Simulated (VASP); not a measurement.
Wanted: the native input for a VASP 6.6.1 run.

| Quantity | Value |
| --- | --- |
| Task | single point |
| Functional | PBE |
| Potentials or basis | VASP PAW PBE potentials, release 64 (Hf_pv, Ta_pv, F) |
| Cutoff | 520 eV |
| k mesh | 6 × 6 × 4 |
| Occupations | gaussian, width 0.1 eV |
| Spin | no spin polarisation |
| Dipole correction | no |
| Further INCAR settings | ALGO = Normal; EDIFF = 1e-06; NBANDS = 38 |

The structure of Hf3Ta2F lies in POSCAR:

```
Hf3Ta2F
1.0
    5.3527304900      0.0000000000      0.0000000000
   -2.6763652500      4.6356005900      0.0000000000
    0.0000000000      0.0000000000      3.9086775200
Hf Ta F
3 2 1
Direct
    0.0000000000      0.5000000000      0.5000000000
    0.5000000000      0.0000000000      0.5000000000
    0.5000000000      0.5000000000      0.5000000000
    0.3333333300      0.6666666700      0.0000000000
    0.6666666700      0.3333333300      0.0000000000
    0.0000000000      0.0000000000      0.0000000000
```

The cell was generated, and may not be a known phase.

One way to write it, as run:

INCAR

```
PREC = Accurate
ENCUT = 520
EDIFF = 1E-6
ISMEAR = 0
SIGMA = 0.1
LREAL = F
LASPH = T
NELM = 100
ALGO = Normal
ISIF = 2
LWAVE = F
LCHARG = F
GGA = PE
NBANDS = 38
```

KPOINTS

```
Automatic mesh
0
Gamma
  6 6 4
```

Potentials or basis: VASP PAW PBE potentials, release 64 (Hf_pv, Ta_pv, F).

Command:

```sh
$ cat potpaw_PBE.64/Hf_pv/POTCAR potpaw_PBE.64/Ta_pv/POTCAR potpaw_PBE.64/F/POTCAR > POTCAR
$ mpirun -np 1 vasp_std > vasp.out
```

Results of the run:

```
Pressure               : 63.8 GPa
Band gap on the k mesh : zero (an odd number of electrons rules out a gap without spin polarisation)
```

Caveat: the k points lie up to 0.40 Å⁻¹ apart, too coarse for converged energies and pressures of a metal; spin-orbit coupling is left out, which moves the levels of the heavy elements.

Run time: 2.1 min on 1 thread of AMD EPYC 7571, with other jobs on the host, peak memory 0.21 GiB.
